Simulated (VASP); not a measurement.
The system is RbPd.

```
Rb Pd
1.0
     4.93900    0.00000    0.00000
     0.00000    4.31842    0.00000
    -0.62956    0.00000    6.75256
Rb Pd
2 2
Direct
  0.04168 0.25000 0.76132
  0.95832 0.75000 0.23868
  0.48557 0.25000 0.40321
  0.51443 0.75000 0.59679
```

| Quantity | Value |
| --- | --- |
| Program | VASP 6.6.1 |
| Task | relaxation of cell and atoms |
| Functional | PBE |
| Potentials or basis | VASP PAW PBE potentials, release 64 (Rb_sv, Pd) |
| Cutoff | 500 eV |
| k mesh | 4 × 4 × 4 |
| Occupations | gaussian, width 0.1 eV |
| Spin | no spin polarisation |

At the start: pressure 1.3 GPa; volume 36.01 Å³/atom.

Task: How do energy, volume and symmetry change on relaxing?

Result: Over 33 steps the energy falls by 93.3 meV/atom and the volume is 35.68 Å³/atom (-0.9 %); space group P2_1/m (No. 11, to 0.1 Å) before and after.

The path:
| step | energy change (eV) | largest force (eV/Å) | pressure (GPa) | volume (Å³) |
| --- | --- | --- | --- | --- |
| 1 | 0.0000 | 0.0678 | 1.30 | 144.02 |
| 2 | -0.0657 | 0.3362 | 0.05 | 150.13 |
| 3 | -0.0718 | 0.4591 | -0.45 | 153.24 |
| 4 | -0.1038 | 0.3902 | -0.37 | 153.17 |
| 5 | -0.1365 | 0.1971 | -0.16 | 152.86 |
| 6 | -0.1372 | 0.1865 | -0.12 | 152.78 |
| 7 | -0.1509 | 0.1889 | 0.23 | 151.77 |
| 8 | -0.1525 | 0.1899 | 0.40 | 151.31 |
| 9 | -0.1633 | 0.1665 | 0.19 | 153.26 |
| 10 | -0.1745 | 0.1504 | -0.24 | 157.92 |
| 11 | -0.1879 | 0.1481 | -0.31 | 158.11 |
| 12 | -0.2250 | 0.1327 | -0.49 | 158.56 |
| 13 | -0.2716 | 0.0923 | -0.81 | 158.91 |
| 14 | -0.2872 | 0.0513 | -0.58 | 156.61 |
| 15 | -0.3026 | 0.1317 | -0.05 | 152.12 |
| 16 | -0.3031 | 0.1627 | 0.06 | 151.20 |
| 17 | -0.3095 | 0.1347 | 0.05 | 150.31 |
| 18 | -0.3232 | 0.1104 | 0.06 | 147.59 |
| 19 | -0.3194 | 0.2200 | 0.19 | 141.97 |
| 20 | -0.3272 | 0.1507 | 0.11 | 145.50 |
| 21 | -0.3348 | 0.1382 | -0.10 | 146.22 |
| 22 | -0.3437 | 0.1633 | -0.62 | 148.12 |
| 23 | -0.3467 | 0.1547 | -0.60 | 147.84 |
| 24 | -0.3545 | 0.1306 | -0.54 | 146.98 |
| 25 | -0.3637 | 0.0891 | -0.40 | 145.21 |
| 26 | -0.3644 | 0.0814 | -0.33 | 144.45 |
| 27 | -0.3677 | 0.0813 | -0.17 | 143.62 |
| 28 | -0.3696 | 0.0816 | 0.06 | 142.50 |
| 29 | -0.3696 | 0.0816 | 0.08 | 142.40 |
| 30 | -0.3706 | 0.0736 | 0.06 | 142.46 |
| 31 | -0.3727 | 0.0508 | 0.01 | 142.61 |
| 32 | -0.3719 | 0.0636 | -0.10 | 142.90 |
| 33 | -0.3731 | 0.0349 | -0.04 | 142.73 |

Final structure:
```cif
data_structure
_symmetry_space_group_name_H-M 'P 1'
_symmetry_Int_Tables_number 1
_cell_length_a 5.2636
_cell_length_b 4.7443
_cell_length_c 6.3303
_cell_angle_alpha 90.000
_cell_angle_beta 115.461
_cell_angle_gamma 90.000
_cell_volume 142.73
loop_
_atom_site_label
_atom_site_type_symbol
_atom_site_fract_x
_atom_site_fract_y
_atom_site_fract_z
_atom_site_occupancy
Rb1 Rb 0.15064 0.25000 0.78969 1
Rb2 Rb 0.84936 0.75000 0.21031 1
Pd1 Pd 0.45317 0.25000 0.41323 1
Pd2 Pd 0.54683 0.75000 0.58677 1
```

Caveat: the k points lie up to 0.33 Å⁻¹ apart in the final cell, too coarse for converged energies and pressures of a metal.

The PBE cell relaxation behind this (4 atoms in its input) took 16 min of wall time on one MPI rank of Intel Xeon 6975P-C (Granite Rapids). Launch command: `mpirun -np 1 vasp_std > vasp.out`. The host was shared, so the time is rough.
